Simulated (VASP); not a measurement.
# Si (Fd-3m) in VASP: single point with r2SCAN

Aim: the single point of Si with r2SCAN.

Everything below comes from runs of VASP 6.6.1. Logs are shortened: lines on timing, memory, paths and dates and some standing lists are left out, and cuts for length are marked.

### Step 1. The cell of the first run

The structure is cubic, space group Fd-3m (No. 227). The conventional cell has a = 5.437 Å, b = 5.437 Å, c = 5.437 Å, α = 90.00°, β = 90.00°, γ = 90.00°. Within 3.1 Å of Si (site symmetry -43m) lie 4 Si at 2.35 Å.

### Step 2. Single point, r2SCAN

The input, POSCAR:

```
Si
1.0
    0.0000000000      2.7185000000      2.7185000000
    2.7185000000      0.0000000000      2.7185000000
    2.7185000000      2.7185000000      0.0000000000
Si
2
Direct
    0.0000000000      0.0000000000      0.0000000000
    0.2500000000      0.2500000000      0.2500000000
```

The input, INCAR.step1:

```
PREC = Accurate
ENCUT = 550
ISMEAR = 0
SIGMA = 0.01
LREAL = False
LASPH = True
NELM = 120
NBANDS = 11
GGA = PE
ALGO = Normal
EDIFF = 1E-5
LWAVE = True
LCHARG = False
GGA_COMPAT = False
```

The input, INCAR.step2:

```
PREC = Accurate
ENCUT = 550
EDIFF = 1E-6
ISMEAR = 0
SIGMA = 0.01
LREAL = False
LASPH = True
NELM = 120
ALGO = Normal
ISIF = 2
LWAVE = False
LCHARG = False
METAGGA = R2SCAN
LMIXTAU = True
NBANDS = 11
ISTART = 1
GGA_COMPAT = False
```

The input, KPOINTS:

```
regular mesh
0
Gamma
  8 8 8
```

Potentials or basis: VASP PAW PBE potentials, release 64 (Si).

Started as:

```
$ cat potpaw_PBE.64/Si/POTCAR > POTCAR
$ cp INCAR.step1 INCAR
$ mpirun -np 1 vasp_std > vasp.out
$ cp INCAR.step2 INCAR
$ mpirun -np 1 vasp_std > vasp.out
```

OUTCAR:

```text
PREC = Accurate
   ENCUT = 550
   EDIFF = 1E-6
   ISMEAR = 0
   LREAL = False
   LASPH = True
   NELM = 120
   ISIF = 2
   METAGGA = R2SCAN
   ISTART = 1

 ion  position               nearest neighbor table
   1  0.000  0.000  0.000-   2 2.35   2 2.35   2 2.35   2 2.35
   2  0.250  0.250  0.250-   1 2.35   1 2.35   1 2.35   1 2.35

  LATTYP: Found a face centered cubic cell.
 ALAT       =     5.4370000000

  Lattice vectors:

 A1 = (   0.0000000000,   2.7185000000,   2.7185000000)
 A2 = (   2.7185000000,   0.0000000000,   2.7185000000)
 A3 = (   2.7185000000,   2.7185000000,   0.0000000000)

Analysis of symmetry for initial positions (statically):
=====================================================================
 Subroutine PRICEL returns:
 Original cell was already a primitive cell.

 Routine SETGRP: Setting up the symmetry group for a
 face centered cubic supercell.

 Subroutine GETGRP returns: Found 48 space group operations
 (whereof 24 operations were pure point group operations)
 out of a pool of 48 trial point group operations.

The static configuration has the point symmetry T_d .
 The point group associated with its full space group is O_h .

Analysis of symmetry for dynamics (positions and initial velocities):
=====================================================================
 Subroutine PRICEL returns:
 Original cell was already a primitive cell.

 Routine SETGRP: Setting up the symmetry group for a
 face centered cubic supercell.

 Subroutine GETGRP returns: Found 48 space group operations
 (whereof 24 operations were pure point group operations)
 out of a pool of 48 trial point group operations.

The dynamic configuration has the point symmetry T_d .
 The point group associated with its full space group is O_h .

 Subroutine INISYM returns: Found 48 space group operations
 (whereof 24 operations are pure point group operations),
 and found     1 'primitive' translations

----------------------------------------------------------------------------------------

                                     Primitive cell

  volume of cell :      40.1807

  direct lattice vectors                    reciprocal lattice vectors
     0.000000000  2.718500000  2.718500000    -0.183924959  0.183924959  0.183924959
     2.718500000  0.000000000  2.718500000     0.183924959 -0.183924959  0.183924959
     2.718500000  2.718500000  0.000000000     0.183924959  0.183924959 -0.183924959

  length of vectors
     3.844539569  3.844539569  3.844539569     0.318567373  0.318567373  0.318567373

  position of ions in fractional coordinates (direct lattice)
     0.000000000  0.000000000  0.000000000
     0.250000000  0.250000000  0.250000000

  ion indices of the primitive-cell ions
   primitive index   ion index
                 1           1
                 2           2

----------------------------------------------------------------------------------------

 KPOINTS: regular mesh

Automatic generation of k-mesh.
 Grid dimensions read from file:
 generate k-points for:    8    8    8

 Generating k-lattice:

  Cartesian coordinates                     Fractional coordinates (reciprocal lattice)
    -0.022990620  0.022990620  0.022990620     0.125000000  0.000000000  0.000000000
     0.022990620 -0.022990620  0.022990620     0.000000000  0.125000000  0.000000000
     0.022990620  0.022990620 -0.022990620     0.000000000  0.000000000  0.125000000

  Length of vectors
     0.039820922  0.039820922  0.039820922

  Shift w.r.t. Gamma in fractional coordinates (k-lattice)
     0.000000000  0.000000000  0.000000000

 Subroutine IBZKPT returns following result:
 ===========================================

 Found     29 irreducible k-points:

 Following reciprocal coordinates:
            Coordinates               Weight
  0.000000  0.000000  0.000000      1.000000
  0.125000  0.000000  0.000000      8.000000
  0.250000  0.000000  0.000000      8.000000
  0.375000  0.000000  0.000000      8.000000
  0.500000  0.000000  0.000000      4.000000
  0.125000  0.125000  0.000000      6.000000
[... 16 lines left out ...]
  0.500000  0.250000  0.125000     48.000000
 -0.375000  0.250000  0.125000     24.000000
 [... further k-points ...]
   k-points           NKPTS =     29   k-points in BZ     NKDIM =     29   number of bands    NBANDS=     11
   number of dos      NEDOS =    301   number of ions     NIONS =      2
   total plane-waves  NPLWV =  27000
   dimension x,y,z NGX =    30 NGY =   30 NGZ =   30
   dimension x,y,z NGXF=    60 NGYF=   60 NGZF=   60
   ions per type =               2
   NGX,Y,Z   is equivalent  to a cutoff of  12.97, 12.97, 12.97 a.u.
   NGXF,Y,Z  is equivalent  to a cutoff of  25.95, 25.95, 25.95 a.u.
 SYSTEM =  unknown system
   PREC   = accura    normal or accurate (medium, high low for compatibility)
   ISTART =      1    job   : 0-new  1-cont  2-samecut
   ICHARG =      0    charge: 1-file 2-atom 10-const
   ISPIN  =      1    spin polarized calculation?
   LNONCOLLINEAR =      F non collinear calculations
   LSORBIT =      F    spin-orbit coupling
   LASPH  =      T    aspherical Exc in radial PAW
   ENCUT  =  550.0 eV  40.42 Ry    6.36 a.u.   7.35  7.35  7.35*2*pi/ulx,y,z
   NELM   =    120;   NELMIN=  2; NELMDL=  0     # of ELM steps
   EDIFF  = 0.1E-05   stopping-criterion for ELM
   LREAL  =      F    real-space projection
[... 7 lines left out ...]
   TEBEG  =    0.0;   TEEND  =   0.0 temperature during run
   PSTRESS=    0.0 pullay stress
   NELECT =       8.0000    total number of electrons
   NUPDOWN=      -1.0000    fix difference up-down
   EMIN   =  10.00;   EMAX   =-10.00  energy-range for DOS
   EFERMI =   0.00;   METHOD = LEGACY
   ISMEAR =     0;   SIGMA  =   0.01  broadening in eV -4-tet -1-fermi 0-gaus
   EFERMI_NEDOS =   21; number of points for ismear=-14 and -15
   IALGO  =     38    algorithm
   IMIX   =      4    mixing-type and parameters
     AMIX     =   0.40;   BMIX     =  1.00
     AMIX_MAG =   1.60;   BMIX_MAG =  1.00
  volume/ion in A,a.u.               =      20.09       135.58
  Fermi-wavevector in a.u.,A,eV,Ry     =   0.955943  1.806471 12.433381  0.913828
  Thomas-Fermi vector in A             =   2.084827
   LORBIT       =      0    0 simple, 1 ext, 2 COOP (PROOUT), +10 PAW based schemes
   METAGGA = R2SCAN    functional components
   LHFCALC =     F    Hartree Fock is set to
   AEXX    =    0.0000 exact exchange contribution
   IVDW    =     0    specifies the selected vdW correction
   LEPSILON=     F    determine dielectric tensor
   LRPA    =     F    only Hartree local field effects (RPA)
 non-spin polarized calculation
 Gauss-broadening in eV      SIGMA  =   0.01
  energy-cutoff  :      550.00
  volume of cell :       40.18
 maximum number of plane-waves:      1243
 NGX is ok and might be reduce to    30

 number of electron       8.0000001 magnetization

 Free energy of the ion-electron system (eV)
  ---------------------------------------------------
  ext. energy  EPLUGINS =         0.00000000
  ---------------------------------------------------
  free energy    TOTEN  =       -17.54699544 eV

  energy without entropy =      -17.54699544  energy(sigma->0) =      -17.54699544

 E-fermi :   5.7756     XC(G=0):  -9.8405

 val. band max:        5.7035900532   @ k =   0.0000   0.0000   0.0000
 cond. band min:       6.5231335131   @ k =   0.3750   0.3750   0.0000
 fundamental gap:      0.8195434598
 Fermi energy:         5.7756364486

 k-point     1 :       0.0000    0.0000    0.0000
  band No.  band energies     occupation
      1      -6.7978      2.00000
      2       5.7036      2.00000
      3       5.7036      2.00000
      4       5.7036      2.00000
      5       8.4602      0.00000
      6       8.4602      0.00000
      7       8.4602      0.00000
      8       9.6502      0.00000
      9      13.8279      0.00000
     10      13.8279      0.00000
     11      14.3902      0.00000

 k-point     2 :       0.1250    0.0000    0.0000
  band No.  band energies     occupation
      1      -6.5836      2.00000
      2       4.0689      2.00000
      3       5.3995      2.00000
      4       5.3995      2.00000
      5       8.4969      0.00000
      6       8.9084      0.00000
      7       8.9084      0.00000
      8      10.9544      0.00000
      9      13.3509      0.00000
     10      13.3509      0.00000
     11      15.1800      0.00000

 k-point     3 :       0.2500    0.0000    0.0000
  band No.  band energies     occupation
      1      -5.9587      2.00000
      2       1.6396      2.00000
      3       4.9010      2.00000
      4       4.9010      2.00000
      5       8.0612      0.00000
      6       9.4599      0.00000
      7       9.4599      0.00000
      8      13.2326      0.00000
      9      13.3297      0.00000
     10      13.3297      0.00000
     11      15.3971      0.00000

 k-point     4 :       0.3750    0.0000    0.0000
  band No.  band energies     occupation
      1      -5.0216      2.00000
      2      -0.4768      2.00000
      3       4.5531      2.00000
      4       4.5531      2.00000
      5       7.7033      0.00000
      6       9.4076      0.00000
      7       9.4076      0.00000
      8      14.1964      0.00000
      9      14.8032      0.00000
     10      14.8032      0.00000
     11      16.1472      0.00000

 k-point     5 :       0.5000    0.0000    0.0000
  band No.  band energies     occupation
      1      -4.3542      2.00000
      2      -1.5473      2.00000
      3       4.4338      2.00000
      4       4.4338      2.00000
      5       7.5756      0.00000
      6       9.2927      0.00000
      7       9.2927      0.00000
      8      14.0372      0.00000
      9      16.8569      0.00000
     10      16.8569      0.00000
     11      17.7747      0.00000
[... 211 lines left out ...]
 k-point    21 :       0.5000    0.5000    0.0000
  band No.  band energies     occupation
      1      -2.4427      2.00000
      2      -2.4427      2.00000
      3       2.7012      2.00000
      4       2.7012      2.00000
      5       6.6306      0.00000
      6       6.6306      0.00000
      7      16.5546      0.00000
      8      16.5546      0.00000
      9      17.3119      0.00000
     10      17.3119      0.00000
     11      18.9209      0.00000

 k-point    22 :       0.3750    0.2500    0.1250
  band No.  band energies     occupation
      1      -5.4025      2.00000
      2       1.2663      2.00000
      3       2.8815      2.00000
      4       4.2088      2.00000
      5       8.3949      0.00000
      6       9.9812      0.00000
      7      10.2185      0.00000
      8      11.5887      0.00000
      9      14.0176      0.00000
     10      16.6476      0.00000
     11      17.5688      0.00000

 k-point    23 :       0.5000    0.2500    0.1250
  band No.  band energies     occupation
      1      -4.4705      2.00000
      2      -0.3655      2.00000
      3       2.2558      2.00000
      4       3.6832      2.00000
      5       8.8638      0.00000
      6       9.5735      0.00000
      7      11.1199      0.00000
      8      12.0533      0.00000
      9      15.3144      0.00000
     10      16.0924      0.00000
     11      18.4571      0.00000

 k-point    24 :      -0.3750    0.2500    0.1250
  band No.  band energies     occupation
      1      -3.7870      2.00000
      2      -1.3573      2.00000
      3       2.1249      2.00000
      4       3.4413      2.00000
      5       9.0897      0.00000
      6       9.1131      0.00000
      7      12.0343      0.00000
      8      13.3048      0.00000
      9      13.6304      0.00000
     10      16.9488      0.00000
     11      18.1610      0.00000

 [... further k-points ...]
[... 5 lines left out ...]
  --------------------------------------------------------------------------------------
  -------------------------------------------------------------------------------------
  Total        0.0396001      0.0396001      0.0396001     -0.0000000      0.0000000      0.0000000
  in kB        1.5790248      1.5790248      1.5790248     -0.0000000      0.0000000      0.0000000
  external PRESSURE =       1.5790248 kB  Pullay stress =       0.0000000 kB

 VOLUME and BASIS-vectors are now :
 -----------------------------------------------------------------------------
  energy-cutoff  :      550.00
  volume of cell :       40.18
      direct lattice vectors                 reciprocal lattice vectors
     0.000000000  2.718500000  2.718500000    -0.183924959  0.183924959  0.183924959
     2.718500000  0.000000000  2.718500000     0.183924959 -0.183924959  0.183924959
     2.718500000  2.718500000  0.000000000     0.183924959  0.183924959 -0.183924959

 POSITION                                       TOTAL-FORCE (eV/Angst)
 -----------------------------------------------------------------------------------
      0.00000      0.00000      0.00000        -0.000000     -0.000000     -0.000000
      1.35925      1.35925      1.35925         0.000000      0.000000      0.000000
 -----------------------------------------------------------------------------------
    total drift:                               -0.000000     -0.000000     -0.000000

  FREE ENERGIE OF THE ION-ELECTRON SYSTEM (eV)
  ---------------------------------------------------
  free  energy   TOTEN  =       -17.5469954382 eV

  energy  without entropy=      -17.5469954382  energy(sigma->0) =      -17.54699544
```

It took 49 s on 1 thread of Intel Xeon (Emerald Rapids), shared host; peak memory 0.16 GiB.

What came out:

```
Free energy            : -17.5470 eV
Pressure               : 0.2 GPa
Band gap on the k mesh : 0.82 eV (least direct gap 2.76 eV)
```

Levels at points of the mesh, in eV from the valence-band top:
```
           k point  band 2  band 3  band 4  band 5  band 6  band 7
(0.00, 0.00, 0.00)    0.00    0.00    0.00    2.76    2.76    2.76
(0.50, 0.00, 0.00)   -7.25   -1.27   -1.27    1.87    3.59    3.59
(0.50, 0.50, 0.00)   -8.15   -3.00   -3.00    0.93    0.93   10.85
```

Caveat: the PAW data sets were made with another functional, which shifts forces and pressure a little. A k mesh can miss the band edges.
